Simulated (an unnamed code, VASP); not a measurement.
## Ti11B24: VASP beside the unnamed code

Contents of INCAR:

```
ALGO = Normal
EDIFF = 1E-6
ENCUT = 420
GGA = PS
GGA_COMPAT = F
ISIF = 2
ISMEAR = 1
LASPH = T
LCHARG = F
LREAL = Auto
LWAVE = F
NBANDS = 125
NELM = 120
PREC = Accurate
SIGMA = 0.1
```

The input KPOINTS:

```
k-points
0
Gamma
  3 2 2
```

Contents of POSCAR:

```
Ti11B24
1.0
    6.0635047200      0.0000000600      0.0000000000
   -4.5476286100      7.8767236400      0.0000000000
    0.0000000000      0.0000000000      6.4483601600
Ti B
11 24
Direct
    0.0050313400      0.0055854500     -0.0005598600
   -0.2494952700     -0.1650532700      0.5001372000
    0.0070324800      0.3360265600     -0.0004316300
    0.0010004200      0.3320370100      0.4995752000
    0.0046067900      0.6617398400     -0.0003302700
    0.0123020800      0.6642013500      0.4997560000
    0.4983796700      0.0077247000     -0.0003097200
    0.4905268300      0.0054988900      0.4994190500
    0.4959792700      0.3330895500     -0.0004691200
    0.5020119200      0.3371233800      0.4995641000
    0.4982404900      0.6635336800     -0.0004376800
    0.1686664400      0.2241902600      0.2496050600
    0.3329438900      0.1141472700      0.2505722600
    0.1686958500      0.2241675900      0.7493093100
    0.3329503500      0.1141144700      0.7486100200
    0.1701290200      0.5551853300      0.2505321000
    0.3342575200      0.4449445300      0.2497218000
    0.1701422100      0.5551432600      0.7484322100
    0.3342807500      0.4449525000      0.7493907700
    0.1649007600      0.8904057100      0.2516784200
    0.3383691400      0.7790178100      0.2518268400
    0.1650600600      0.8904174600      0.7474537800
    0.3385072000      0.7789571800      0.7471909600
    0.6669163600      0.2233826000      0.2509458200
    0.8335966800      0.1101230900      0.2513660400
    0.6669213200      0.2233243600      0.7479992900
    0.8336851400      0.1101146000      0.7477123600
    0.6693184200      0.5589527800      0.2512334200
    0.8362017300      0.4459366300      0.2511071900
    0.6693652400      0.5589487800      0.7477620800
    0.8362243000      0.4458651800      0.7481234200
    0.6616006600      0.8937514600      0.2098486700
    0.8415068400      0.7756064100      0.2113034700
    0.6614447600      0.8938003900      0.7893972300
    0.8419579900      0.7752791400      0.7884300500
```

Input for the unnamed code:

```yaml
crystal:
  lattice:
    - [6.06350472, 6.0e-08, 0.0]
    - [-4.54762861, 7.87672364, 0.0]
    - [0.0, 0.0, 6.44836016]
  atoms:
    - { symbol: Ti, position: [0.00503134, 0.00558545, -0.00055986] }
    - { symbol: B, position: [0.16866644, 0.22419026, 0.24960506] }
    - { symbol: B, position: [0.33294389, 0.11414727, 0.25057226] }
    - { symbol: Ti, position: [-0.24949527, -0.16505327, 0.5001372] }
    - { symbol: B, position: [0.16869585, 0.22416759, 0.74930931] }
    - { symbol: B, position: [0.33295035, 0.11411447, 0.74861002] }
    - { symbol: Ti, position: [0.00703248, 0.33602656, -0.00043163] }
    - { symbol: B, position: [0.17012902, 0.55518533, 0.2505321] }
    - { symbol: B, position: [0.33425752, 0.44494453, 0.2497218] }
    - { symbol: Ti, position: [0.00100042, 0.33203701, 0.4995752] }
    - { symbol: B, position: [0.17014221, 0.55514326, 0.74843221] }
    - { symbol: B, position: [0.33428075, 0.4449525, 0.74939077] }
    - { symbol: Ti, position: [0.00460679, 0.66173984, -0.00033027] }
    - { symbol: B, position: [0.16490076, 0.89040571, 0.25167842] }
    - { symbol: B, position: [0.33836914, 0.77901781, 0.25182684] }
    - { symbol: Ti, position: [0.01230208, 0.66420135, 0.499756] }
    - { symbol: B, position: [0.16506006, 0.89041746, 0.74745378] }
    - { symbol: B, position: [0.3385072, 0.77895718, 0.74719096] }
    - { symbol: Ti, position: [0.49837967, 0.0077247, -0.00030972] }
    - { symbol: B, position: [0.66691636, 0.2233826, 0.25094582] }
    - { symbol: B, position: [0.83359668, 0.11012309, 0.25136604] }
    - { symbol: Ti, position: [0.49052683, 0.00549889, 0.49941905] }
    - { symbol: B, position: [0.66692132, 0.22332436, 0.74799929] }
    - { symbol: B, position: [0.83368514, 0.1101146, 0.74771236] }
    - { symbol: Ti, position: [0.49597927, 0.33308955, -0.00046912] }
    - { symbol: B, position: [0.66931842, 0.55895278, 0.25123342] }
    - { symbol: B, position: [0.83620173, 0.44593663, 0.25110719] }
    - { symbol: Ti, position: [0.50201192, 0.33712338, 0.4995641] }
    - { symbol: B, position: [0.66936524, 0.55894878, 0.74776208] }
    - { symbol: B, position: [0.8362243, 0.44586518, 0.74812342] }
    - { symbol: Ti, position: [0.49824049, 0.66353368, -0.00043768] }
    - { symbol: B, position: [0.66160066, 0.89375146, 0.20984867] }
    - { symbol: B, position: [0.84150684, 0.77560641, 0.21130347] }
    - { symbol: B, position: [0.66144476, 0.89380039, 0.78939723] }
    - { symbol: B, position: [0.84195799, 0.77527914, 0.78843005] }
basis:
  ecutwfc: 420
  xc_grid: 2
hamiltonian:
  xc: pbesol
  pseudopotentials: { kind: paw, paw: { folder: soft_1 } }
kpoints:
  mp_grid: { grid: [3, 2, 2] }
scf:
  occupations: { method: methfessel_paxton, width: 0.1 }
  max_iter: 190
output:
  forces: true
  eigenvalues: true
checkpoint:
  write: "../q0.top.pbesol.run"
  compress: false
  write_wavefunctions: false
  write_every: 100000
```

Alike in both runs: task single point; functional PBEsol; k mesh 3 × 2 × 2; occupations methfessel-paxton of order 1, width 0.1 eV; no spin polarisation.

|  | VASP | unnamed code |
| --- | --- | --- |
| version | VASP 6.6.1 | unnamed code |
| potentials or method | VASP PAW PBE potentials, release 64 (Ti_sv, B) | plane-wave PAW DFT |
| plane-wave cutoff (eV) | 420 | 420 |
| valence electrons in the cell | 204 | 204 |

|  | VASP | unnamed code | unnamed code less VASP |
| --- | --- | --- | --- |
| rms of the force components (eV/Å) | 0.024 | 0.025 | +0.0008 |

VASP's potentials were made for PBE, not for PBEsol, and the unnamed code warns of the same on its side. With one functional, cell and mesh, what is left measures potentials, basis and numerics.

The k mesh is coarse, so the values compare programs but aren't converged.

Cost of the runs:

- unnamed code: 3.2 s of wall time on 8 threads of an Intel Xeon 6975P-C (Granite Rapids), started by `dft run input.yaml --threads 8 --pin off --max-ram 18841MiB --backend cpu --events-out ev --progress --plain --runs-dir out`.

Each run was timed once on a shared host, so it is rough. A run may also have computed things that aren't shown. The unnamed code was a development build. These times show the scale of the cost.
